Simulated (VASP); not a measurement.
# Si16HC15 (a cell with a defect) in VASP: further runs

The runs below take Si16HC15 (a cell with a defect) through single point, with PBE, LDA.

All numbers are computed with VASP 6.6.1; they aren't measurements. Logs are shortened: lines on timing, memory, paths and dates and some standing lists are left out, and cuts for length are marked.

**1. The cell of the first run**

The cell holds a defect, 32 atoms: a = 7.586 Å, b = 7.586 Å, c = 7.586 Å, α = 109.47°, β = 109.47°, γ = 109.47°.

**2. Single point, PBE**

INCAR reads:

```
SYSTEM = Si16HC15
ALGO = Normal
EDIFF = 1E-6
ENCUT = 520
GGA = PE
GGA_COMPAT = .FALSE.
ISIF = 2
ISMEAR = 0
LASPH = .TRUE.
LCHARG = .FALSE.
LREAL = Auto
LWAVE = .FALSE.
NBANDS = 84
NELECT = 124.0
NELM = 120
PREC = Accurate
SIGMA = 0.01
```

KPOINTS reads:

```
Automatic mesh
0
Gamma
  1 1 1
  0.25 0.25 0.25
```

POSCAR reads:

```
Si16HC15
1.0
   -4.3797049987      4.3797049987     -4.3797049987
    4.3797049987      4.3797049987      4.3797049987
    4.3797049987     -4.3797049987     -4.3797049987
Si C H
16 15 1
Direct
   -0.0102225631     -0.0044656262      0.7408765414
    0.0000646409      0.2498119654      0.4936835879
   -0.0087732071      0.4999020567      0.2452163612
   -0.0026249683      0.7562805470      0.0012943022
    0.2439845056     -0.0003342364      0.4922981342
    0.2395397018      0.2498029218      0.2249979132
    0.2439313778      0.5040158916     -0.0048529838
    0.2498664787      0.7561679595      0.7484615671
    0.5083420624     -0.0125258119      0.2595557186
    0.4738612041      0.2498470521     -0.0093280142
    0.4941862452      0.5000148878      0.7423579892
    0.4909076904      0.7433103242      0.4947634403
    0.7410405880     -0.0004484254     -0.0048603085
    0.7422763051      0.2497286209      0.7510600670
    0.7705171719      0.5120369077      0.5216294933
    0.7434349139      0.7432575999      0.2419498120
   -0.0133790103     -0.0030165457     -0.0113699433
   -0.0070920302      0.2498449683      0.7441168804
    0.0033297507      0.5032008783      0.4995085738
   -0.0056104173      0.7497505104      0.2455791417
    0.2375204039     -0.0029050982      0.7378731118
    0.2521727636      0.2498159212      0.4864798150
    0.2394414897      0.5025323857      0.2414591324
    0.2504192231      0.7635577815      0.0016013630
    0.4949542135     -0.0036277569      0.5011283110
    0.4902314731      0.5025404866     -0.0095165664
    0.4943838374      0.7497532239      0.7455777954
    0.7499632145     -0.0036989483      0.2461136187
    0.7352950651      0.2498313068      0.0032686694
    0.7483415553      0.5031953807      0.7545156012
    0.7366231200      0.7360462410      0.4877753950
    0.6171550660      0.2495937750      0.3685000815
```

Potentials or basis: VASP PAW PBE potentials, release 64 (Si, C, H).

Started as:

```
$ cat potpaw_PBE.64/Si/POTCAR potpaw_PBE.64/C/POTCAR potpaw_PBE.64/H/POTCAR > POTCAR
$ mpirun -np 1 vasp_std > vasp.out
```

OUTCAR:

```text
SYSTEM = Si16HC15
   EDIFF = 1E-6
   ENCUT = 520
   GGA = PE
   ISIF = 2
   ISMEAR = 0
   LASPH = .TRUE.
   LREAL = Auto
   NELECT = 124.0
   NELM = 120
   PREC = Accurate

 ion  position               nearest neighbor table
   1  0.990  0.996  0.741-  21 1.88  17 1.88  18 1.91  31 1.94  10 3.00   6 3.00  15 3.00  12 3.09
                            16 3.09   8 3.09   4 3.10   2 3.11  14 3.11   5 3.11  13 3.12
   2  0.000  0.250  0.494-  19 1.90  28 1.90  18 1.92  22 1.93   9 3.05  15 3.05   5 3.06  11 3.06
                            13 3.09   3 3.09   7 3.11   1 3.11   8 3.14  16 3.14
   3  0.991  0.500  0.245-  23 1.89  20 1.89  19 1.89  29 1.89  16 3.04  14 3.06  15 3.09   2 3.09
                             6 3.09  12 3.10   5 3.10  13 3.10   4 3.10   7 3.11   8 3.12
   4  0.997  0.756  0.001-  20 1.88  17 1.89  30 1.89  24 1.90  15 2.97   5 3.04   6 3.06  16 3.06
                             7 3.09  13 3.09   1 3.10   3 3.10  11 3.12   8 3.13  14 3.14
   5  0.244  1.000  0.492-  21 1.89  20 1.89  25 1.89  22 1.89   4 3.04   2 3.06   9 3.09  14 3.09
                            10 3.09   8 3.10   3 3.10  11 3.10  16 3.10   1 3.11  12 3.12
   6  0.240  0.250  0.225-  23 1.88  17 1.88  22 1.95  10 2.90   7 3.00   1 3.00  12 3.06   4 3.06
                             3 3.09  13 3.09
   7  0.244  0.504  0.995-  23 1.88  26 1.88  18 1.91  24 1.94   6 3.00  10 3.00   9 3.00   4 3.09
                             8 3.09  16 3.09  12 3.10   2 3.11  14 3.11   3 3.11  11 3.12
   8  0.250  0.756  0.748-  27 1.88  21 1.89  19 1.89  24 1.90  15 2.97  13 3.04  10 3.06  12 3.07
                             7 3.09   1 3.09   5 3.10  11 3.10   3 3.12   4 3.13   2 3.14
   9  0.508  0.987  0.260-  32 1.64  25 1.85  28 1.85  24 1.89  16 2.97  12 2.97   7 3.00  14 3.05
                             2 3.05   5 3.09  13 3.09
  10  0.474  0.250  0.991-  21 1.88  26 1.88  29 1.95   6 2.90   1 3.00   7 3.00  16 3.06   8 3.06
                             5 3.09  11 3.09
  11  0.494  0.500  0.742-  27 1.89  26 1.89  30 1.89  22 1.89  12 3.04   2 3.06  15 3.09  14 3.09
                            10 3.09  13 3.09  16 3.09   5 3.10   8 3.10   7 3.12   4 3.12
  12  0.491  0.743  0.495-  27 1.88  23 1.89  25 1.89  31 1.90   9 2.97  11 3.04   6 3.06   8 3.07
                             1 3.09   3 3.10   7 3.10  13 3.10   5 3.12  16 3.13  14 3.14
  13  0.741  1.000  0.995-  17 1.89  27 1.89  28 1.89  29 1.89   8 3.04  14 3.06   9 3.09   2 3.09
                             6 3.09  11 3.09   4 3.09   3 3.10  12 3.10   1 3.12  16 3.12
  14  0.742  0.250  0.751-  25 1.90  30 1.90  18 1.92  29 1.93   9 3.05  15 3.05   3 3.06  13 3.06
                             5 3.09  11 3.09   7 3.11   1 3.11  12 3.14   4 3.14
  15  0.771  0.512  0.522-  32 1.64  19 1.85  30 1.85  31 1.89   8 2.97   4 2.97   1 3.00  14 3.05
                             2 3.05  11 3.09   3 3.09
  16  0.743  0.743  0.242-  20 1.88  26 1.89  28 1.89  31 1.90   9 2.97   3 3.04  10 3.06   4 3.06
                             1 3.09   7 3.09  11 3.09   5 3.10  13 3.12  12 3.13   2 3.14
  17  0.987  0.997  0.989-   6 1.88   1 1.88  13 1.89   4 1.89
  18  0.993  0.250  0.744-   7 1.91   1 1.91   2 1.92  14 1.92
  19  0.003  0.503  0.500-  15 1.85   3 1.89   8 1.89   2 1.90
  20  0.994  0.750  0.246-   4 1.88  16 1.88   3 1.89   5 1.89
  21  0.238  0.997  0.738-  10 1.88   1 1.88   5 1.89   8 1.89
  22  0.252  0.250  0.486-  11 1.89   5 1.89   2 1.93   6 1.95
  23  0.239  0.503  0.241-   6 1.88   7 1.88   3 1.89  12 1.89
  24  0.250  0.764  0.002-   9 1.89   8 1.90   4 1.90   7 1.94
[... 204 lines left out ...]
   LORBIT       =      0    0 simple, 1 ext, 2 COOP (PROOUT), +10 PAW based schemes
   GGA     = PE    functional components
   LHFCALC =     F    Hartree Fock is set to
   AEXX    =    0.0000 exact exchange contribution
   IVDW    =     0    specifies the selected vdW correction
   LEPSILON=     F    determine dielectric tensor
   LRPA    =     F    only Hartree local field effects (RPA)
 non-spin polarized calculation
 Gauss-broadening in eV      SIGMA  =   0.01
  energy-cutoff  :      520.00
  volume of cell :      336.04
 maximum number of plane-waves:      9024
 NGX is ok and might be reduce to    56

 number of electron     124.0000003 magnetization

 Free energy of the ion-electron system (eV)
  ---------------------------------------------------
  ext. energy  EPLUGINS =         0.00000000
  ---------------------------------------------------
  free energy    TOTEN  =      -238.72019568 eV

  energy without entropy =     -238.72019568  energy(sigma->0) =     -238.72019568

 E-fermi :   8.3807     XC(G=0): -11.1717

 val. band max:        8.3023680786   @ k =   0.2500   0.2500   0.2500
 cond. band min:       9.9017737466   @ k =   0.2500   0.2500   0.2500
 fundamental gap:      1.5994056679
 Fermi energy:         8.3806708956

 k-point     1 :       0.2500    0.2500    0.2500
  band No.  band energies     occupation
      1      -6.3649      2.00000
      2      -6.3292      2.00000
      3      -6.2573      2.00000
      4      -5.9604      2.00000
      5      -3.7307      2.00000
      6      -3.7161      2.00000
[... 66 lines left out ...]
     73      11.9416      0.00000
     74      12.0071      0.00000
 [bands above 74 left out]

------------------------ aborting loop because EDIFF is reached ----------------------------------------

  FORCE on cell =-STRESS in cart. coord.  units (eV):
  Direction    XX          YY          ZZ          XY          YZ          ZX
  --------------------------------------------------------------------------------------
  -------------------------------------------------------------------------------------
  Total      -12.9901794    -12.9899113      0.1351507      2.3553708      0.0366091      0.0217945
  in kB      -61.9342901    -61.9330116      0.6443686     11.2298848      0.1745440      0.1039115
  external PRESSURE =     -41.0743110 kB  Pullay stress =       0.0000000 kB

 VOLUME and BASIS-vectors are now :
 -----------------------------------------------------------------------------
  energy-cutoff  :      520.00
  volume of cell :      336.04
      direct lattice vectors                 reciprocal lattice vectors
    -4.379704999  4.379704999 -4.379704999     0.000000000  0.114162940 -0.114162940
     4.379704999  4.379704999  4.379704999     0.114162940  0.114162940  0.000000000
     4.379704999 -4.379704999 -4.379704999     0.114162940  0.000000000 -0.114162940

 POSITION                                       TOTAL-FORCE (eV/Angst)
 -----------------------------------------------------------------------------------
      3.27003      5.45026     -3.21961         0.008202     -0.010963     -0.001311
      3.25601     -1.06780     -1.06837        -0.008760      0.002463      0.017516
     -1.07788      5.45673     -3.22583         0.016281     -0.000272     -0.025965
     -1.05025      7.67483     -1.06159        -0.014127      0.004614      0.026661
      5.46578      3.29070      1.15354        -0.015077     -0.004205     -0.017971
      1.03037      1.15775     -0.94047         0.012606     -0.019834      0.023576
[... 24 lines left out ...]
      2.13379      4.31355     -2.13884         0.010133      0.013340      0.006346
      0.00411      2.18218     -3.22373        -0.000125      0.005090     -0.017630
 -----------------------------------------------------------------------------------
    total drift:                                0.000487     -0.002568      0.011311

  FREE ENERGIE OF THE ION-ELECTRON SYSTEM (eV)
  ---------------------------------------------------
  free  energy   TOTEN  =      -238.7201956783 eV

  energy  without entropy=     -238.7201956783  energy(sigma->0) =     -238.72019568
```

Run time: 2.5 min. Hardware: 1 thread of Intel Xeon (Emerald Rapids), shared host; peak memory 0.4 GiB.

What came out:

```
Free energy   : -238.7202 eV
Largest force : 0.033 eV/Å
```

Forces in eV/Å, atoms in the order of the input:
```
Si   0.008 -0.011 -0.001
Si  -0.009  0.002  0.018
Si   0.016  0.000 -0.026
Si  -0.014  0.005  0.027
Si  -0.015 -0.004 -0.018
Si   0.013 -0.020  0.024
Si   0.002  0.010 -0.012
Si   0.003  0.015  0.007
Si  -0.001  0.013  0.007
Si  -0.012  0.015  0.020
Si   0.002 -0.006 -0.026
Si   0.003  0.004  0.023
Si   0.006  0.003 -0.015
Si   0.007  0.008 -0.006
Si   0.001 -0.015 -0.004
Si  -0.001  0.004  0.004
C    0.004 -0.002  0.003
C   -0.004 -0.005  0.004
C   -0.009 -0.008 -0.006
C    0.010 -0.004 -0.021
C   -0.015 -0.001  0.005
C    0.011 -0.013  0.010
C    0.008  0.000  0.009
C   -0.009 -0.015  0.010
C   -0.004 -0.012 -0.012
C    0.002  0.001  0.008
C    0.009 -0.003 -0.009
C    0.013  0.005 -0.010
C   -0.024  0.003  0.008
C   -0.008  0.013 -0.009
C    0.010  0.013  0.006
H    0.000  0.005 -0.018
```

Caveat: the k points lie up to 1.01 Å⁻¹ apart, too coarse for converged energies, forces and pressures; the cell carries a net charge on a neutralising background, which shifts energy and pressure; the cell is charged against a uniform background, so pressure and absolute levels hang on convention.

**3. Single point, LDA**

INCAR reads:

```
SYSTEM = Si16HC15
ALGO = Normal ; EDIFF = 1E-6
ENCUT = 520 ; GGA = CA
GGA_COMPAT = .False. ; ISIF = 2
ISMEAR = -1 ; LASPH = .True.
LCHARG = .False. ; LREAL = Auto
LWAVE = .False. ; NBANDS = 84
NELECT = 124.0 ; NELM = 120
PREC = Accurate ; SIGMA = 0.01
```

KPOINTS is that of step 2.

POSCAR is that of step 2.

Potentials or basis: VASP PAW LDA potentials, release 64 (Si, C, H).

Started as:

```
$ cat potpaw_LDA.64/Si/POTCAR potpaw_LDA.64/C/POTCAR potpaw_LDA.64/H/POTCAR > POTCAR
$ mpirun -np 1 vasp_std > vasp.out
```

OUTCAR:

```text
SYSTEM = Si16HC15
   EDIFF = 1E-6
   ENCUT = 520
   GGA = CA
   ISIF = 2
   ISMEAR = -1
   LASPH = .True.
   LREAL = Auto
   NELECT = 124.0
   NELM = 120
   PREC = Accurate

 ion  position               nearest neighbor table
   1  0.990  0.996  0.741-  21 1.88  17 1.88  18 1.91  31 1.94  10 3.00   6 3.00  15 3.00  12 3.09
                            16 3.09   8 3.09   4 3.10   2 3.11  14 3.11   5 3.11  13 3.12
   2  0.000  0.250  0.494-  19 1.90  28 1.90  18 1.92  22 1.93   9 3.05  15 3.05   5 3.06  11 3.06
                            13 3.09   3 3.09   7 3.11   1 3.11   8 3.14  16 3.14
   3  0.991  0.500  0.245-  23 1.89  20 1.89  19 1.89  29 1.89  16 3.04  14 3.06  15 3.09   2 3.09
                             6 3.09  12 3.10   5 3.10  13 3.10   4 3.10   7 3.11   8 3.12
   4  0.997  0.756  0.001-  20 1.88  17 1.89  30 1.89  24 1.90  15 2.97   5 3.04   6 3.06  16 3.06
                             7 3.09  13 3.09   1 3.10   3 3.10  11 3.12   8 3.13  14 3.14
   5  0.244  1.000  0.492-  21 1.89  20 1.89  25 1.89  22 1.89   4 3.04   2 3.06   9 3.09  14 3.09
                            10 3.09   8 3.10   3 3.10  11 3.10  16 3.10   1 3.11  12 3.12
   6  0.240  0.250  0.225-  23 1.88  17 1.88  22 1.95  10 2.90   7 3.00   1 3.00  12 3.06   4 3.06
                             3 3.09  13 3.09
   7  0.244  0.504  0.995-  23 1.88  26 1.88  18 1.91  24 1.94   6 3.00  10 3.00   9 3.00   4 3.09
                             8 3.09  16 3.09  12 3.10   2 3.11  14 3.11   3 3.11  11 3.12
   8  0.250  0.756  0.748-  27 1.88  21 1.89  19 1.89  24 1.90  15 2.97  13 3.04  10 3.06  12 3.07
                             7 3.09   1 3.09   5 3.10  11 3.10   3 3.12   4 3.13   2 3.14
   9  0.508  0.987  0.260-  32 1.64  25 1.85  28 1.85  24 1.89  16 2.97  12 2.97   7 3.00  14 3.05
                             2 3.05   5 3.09  13 3.09
  10  0.474  0.250  0.991-  21 1.88  26 1.88  29 1.95   6 2.90   1 3.00   7 3.00  16 3.06   8 3.06
                             5 3.09  11 3.09
  11  0.494  0.500  0.742-  27 1.89  26 1.89  30 1.89  22 1.89  12 3.04   2 3.06  15 3.09  14 3.09
                            10 3.09  13 3.09  16 3.09   5 3.10   8 3.10   7 3.12   4 3.12
  12  0.491  0.743  0.495-  27 1.88  23 1.89  25 1.89  31 1.90   9 2.97  11 3.04   6 3.06   8 3.07
                             1 3.09   3 3.10   7 3.10  13 3.10   5 3.12  16 3.13  14 3.14
  13  0.741  1.000  0.995-  17 1.89  27 1.89  28 1.89  29 1.89   8 3.04  14 3.06   9 3.09   2 3.09
                             6 3.09  11 3.09   4 3.09   3 3.10  12 3.10   1 3.12  16 3.12
  14  0.742  0.250  0.751-  25 1.90  30 1.90  18 1.92  29 1.93   9 3.05  15 3.05   3 3.06  13 3.06
                             5 3.09  11 3.09   7 3.11   1 3.11  12 3.14   4 3.14
[... 230 lines left out ...]
 number of electron     124.0000004 magnetization

 Free energy of the ion-electron system (eV)
  ---------------------------------------------------
  ext. energy  EPLUGINS =         0.00000000
  ---------------------------------------------------
  free energy    TOTEN  =      -262.96515527 eV

  energy without entropy =     -262.96515527  energy(sigma->0) =     -262.96515527

 E-fermi :   8.5051     XC(G=0): -11.3769

 val. band max:        8.2678347043   @ k =   0.2500   0.2500   0.2500
 cond. band min:       9.7851729292   @ k =   0.2500   0.2500   0.2500
 fundamental gap:      1.5173382249
 Fermi energy:         8.5050575079

 k-point     1 :       0.2500    0.2500    0.2500
  band No.  band energies     occupation
      1      -6.3235      2.00000
      2      -6.2900      2.00000
      3      -6.2152      2.00000
      4      -5.9191      2.00000
      5      -3.6516      2.00000
      6      -3.6338      2.00000
[... 66 lines left out ...]
     73      11.8125      0.00000
     74      11.8815      0.00000
 [bands above 74 left out]

------------------------ aborting loop because EDIFF is reached ----------------------------------------

  FORCE on cell =-STRESS in cart. coord.  units (eV):
  Direction    XX          YY          ZZ          XY          YZ          ZX
  --------------------------------------------------------------------------------------
  -------------------------------------------------------------------------------------
  Total      -27.4393405    -27.4387298    -14.3805394      2.4052351      0.0360054      0.0222770
  in kB     -130.8246805   -130.8217689    -68.5632177     11.4676265      0.1716659      0.1062117
  external PRESSURE =    -110.0698890 kB  Pullay stress =       0.0000000 kB

 VOLUME and BASIS-vectors are now :
 -----------------------------------------------------------------------------
  energy-cutoff  :      520.00
  volume of cell :      336.04
      direct lattice vectors                 reciprocal lattice vectors
    -4.379704999  4.379704999 -4.379704999     0.000000000  0.114162940 -0.114162940
     4.379704999  4.379704999  4.379704999     0.114162940  0.114162940  0.000000000
     4.379704999 -4.379704999 -4.379704999     0.114162940  0.000000000 -0.114162940

 POSITION                                       TOTAL-FORCE (eV/Angst)
 -----------------------------------------------------------------------------------
      3.27003      5.45026     -3.21961         0.003390     -0.015492     -0.009859
      3.25601     -1.06780     -1.06837        -0.011388      0.005263      0.028442
     -1.07788      5.45673     -3.22583         0.013412      0.007055     -0.032157
     -1.05025      7.67483     -1.06159        -0.013106     -0.008032      0.030989
      5.46578      3.29070      1.15354        -0.012110     -0.011454     -0.024458
      1.03037      1.15775     -0.94047         0.125903     -0.132850      0.121766
[... 24 lines left out ...]
      2.13379      4.31355     -2.13884         0.020955      0.023991     -0.008125
      0.00411      2.18218     -3.22373         0.000441      0.005320     -0.014556
 -----------------------------------------------------------------------------------
    total drift:                                0.000727     -0.002768      0.010460

  FREE ENERGIE OF THE ION-ELECTRON SYSTEM (eV)
  ---------------------------------------------------
  free  energy   TOTEN  =      -262.9651552673 eV

  energy  without entropy=     -262.9651552673  energy(sigma->0) =     -262.96515527
```

OSZICAR:

```text
N       E                     dE             d eps       ncg     rms          rms(c)
DAV:   1     0.336308862638E+03    0.33631E+03   -0.56358E+04   168   0.133E+03
DAV:   2    -0.251843359890E+03   -0.58815E+03   -0.55664E+03   204   0.228E+02
DAV:   3    -0.293147211936E+03   -0.41304E+02   -0.40818E+02   200   0.577E+01
DAV:   4    -0.294125276433E+03   -0.97806E+00   -0.97609E+00   208   0.993E+00
DAV:   5    -0.294145072997E+03   -0.19797E-01   -0.19788E-01   208   0.144E+00    0.351E+01
DAV:   6    -0.264088434020E+03    0.30057E+02   -0.10203E+02   200   0.245E+01    0.159E+01
DAV:   7    -0.263307893697E+03    0.78054E+00   -0.89940E+00   208   0.791E+00    0.677E+00
DAV:   8    -0.263010221054E+03    0.29767E+00   -0.58444E-01   200   0.220E+00    0.236E+00
DAV:   9    -0.262964900406E+03    0.45321E-01   -0.95640E-02   192   0.965E-01    0.343E-01
DAV:  10    -0.262965146366E+03   -0.24596E-03   -0.88385E-03   184   0.281E-01    0.216E-01
DAV:  11    -0.262965139953E+03    0.64133E-05   -0.72592E-04   200   0.938E-02    0.912E-02
DAV:  12    -0.262965157249E+03   -0.17296E-04   -0.16087E-04   208   0.403E-02    0.319E-02
DAV:  13    -0.262965156487E+03    0.76160E-06   -0.18681E-05   208   0.148E-02    0.905E-03
DAV:  14    -0.262965155258E+03    0.12291E-05   -0.49591E-06   192   0.691E-03    0.516E-03
DAV:  15    -0.262965155267E+03   -0.92277E-08   -0.73128E-07   128   0.258E-03
   1 F= -.26296516E+03 E0= -.26296516E+03  d E =-.246413E-10
```

Wall time 59 s (1 thread of Intel Xeon (Emerald Rapids), shared host); peak memory 0.33 GiB.

Results:

```yaml
Free_energy: -262.9652 eV
Largest_force: 0.220 eV/Å
```

Forces on the atoms (eV/Å):
```
Si   0.003 -0.015 -0.010
Si  -0.011  0.005  0.028
Si   0.013  0.007 -0.032
Si  -0.013 -0.008  0.031
Si  -0.012 -0.011 -0.024
Si   0.126 -0.133  0.122
Si   0.007  0.015 -0.020
Si  -0.010  0.016  0.011
Si  -0.105 -0.090 -0.082
Si  -0.126  0.128  0.119
Si   0.010 -0.009 -0.032
Si   0.015  0.003  0.027
Si  -0.002  0.005 -0.021
Si   0.010  0.005  0.005
Si   0.103  0.089 -0.093
Si  -0.002  0.017  0.009
C    0.003  0.013  0.001
C   -0.004 -0.005 -0.003
C    0.015 -0.018  0.001
C    0.009 -0.004 -0.014
C    0.000 -0.002  0.004
C    0.031 -0.034 -0.001
C   -0.007  0.001  0.008
C   -0.020 -0.026 -0.005
C   -0.028 -0.001 -0.004
C    0.003 -0.014  0.006
C    0.008 -0.003 -0.003
C    0.023 -0.020 -0.003
C   -0.044  0.024 -0.002
C   -0.019  0.036 -0.001
C    0.021  0.024 -0.008
H    0.000  0.005 -0.015
```

Caveat: the k points lie up to 1.01 Å⁻¹ apart, too coarse for converged energies, forces and pressures; the cell carries a net charge on a neutralising background, which shifts energy and pressure; the cell is charged against a uniform background, so pressure and absolute levels hang on convention.

(Part 1 of 2 ends here.)
